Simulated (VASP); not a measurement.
Input of a VASP 6.6.1 run:

POSCAR

```
C
1.0
    2.5031953710      0.0000000000      0.0000000000
   -1.2515976855      2.1678307819      0.0000000000
    0.0000000000      0.0000000000      4.1688692747
C
4
Direct
    0.3333333333      0.6666666667      0.0002313176
    0.6666666667      0.3333333333      0.5002313176
    0.3333333333      0.6666666667      0.3747686824
    0.6666666667      0.3333333333      0.8747686824
```

Contents of INCAR.step1:

```
  ALGO = Normal
  EDIFF = 1E-5
  ENCUT = 660
  GGA = PE
  GGA_COMPAT = False
  ISMEAR = 0
  LASPH = True
  LCHARG = False
  LREAL = False
  LWAVE = True
  NBANDS = 16
  NELM = 120
  PREC = Accurate
  SIGMA = 0.01
```

INCAR.step2

```
  ALGO = Normal
  EDIFF = 1E-6
  ENCUT = 660
  GGA_COMPAT = False
  ISIF = 2
  ISMEAR = 0
  ISTART = 1
  LASPH = True
  LCHARG = False
  LMIXTAU = True
  LREAL = False
  LWAVE = False
  METAGGA = R2SCAN
  NBANDS = 16
  NELM = 120
  PREC = Accurate
  SIGMA = 0.01
```

File KPOINTS:

```
k-points
0
Gamma
  6 6 2
```

Potentials or basis: VASP PAW PBE potentials, release 64 (C).

Launch:

```sh
$ cat potpaw_PBE.64/C/POTCAR > POTCAR
$ cp INCAR.step1 INCAR
$ mpirun -np 1 vasp_std > vasp.out
$ cp INCAR.step2 INCAR
$ mpirun -np 1 vasp_std > vasp.out
```

Q: Estimate the largest force.

A: 0.074 eV/Å.

Q: What does it give for the band gap on the k mesh?

A: 3.56 eV (least direct gap 5.19 eV).

Q: Predict the pressure.

A: 0.6 GPa.

Stress tensor (GPa, compression positive):
```
0.76 0.00 0.00
0.00 0.76 0.00
0.00 0.00 0.30
```

Caveat: the k points lie up to 0.75 Å⁻¹ apart; the PAW data sets were made with another functional, which shifts forces and pressure a little. A k mesh can miss the band edges.

Cost: the r2SCAN single point behind this (4 atoms in its input) needed 64 s (wall time) on one MPI rank of AMD EPYC 7R43 (Zen 3). The host was shared with other jobs.
